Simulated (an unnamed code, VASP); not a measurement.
# One calculation of Sr, two programs

```xyz
1
Lattice="-2.2241 2.2241 2.2241 2.2241 -2.2241 2.2241 2.2241 2.2241 -2.2241" Properties=species:S:1:pos:R:3 pbc="T T T"
Sr    0.0000    0.0000    0.0000
```

Alike in both runs: task single point; functional LDA; k mesh 11 × 11 × 11; occupations fermi-dirac, width 0.1 eV; no spin polarisation.

|  | VASP | unnamed code |
| --- | --- | --- |
| version | VASP 6.6.1 | unnamed code |
| potentials or method | VASP PAW LDA potentials, release 64 (Sr_sv), cutoff 520 eV | plane waves (420 eV) with PAW, scalar-relativistic |
| valence electrons in the cell | 10 | 10 |

|  | VASP | unnamed code | unnamed code less VASP |
| --- | --- | --- | --- |
| pressure (GPa) | 1.3 | 1.3 | -0.01 |

LDA's correlation is that of Perdew and Zunger in VASP and of Perdew and Wang (1992) in the unnamed code.
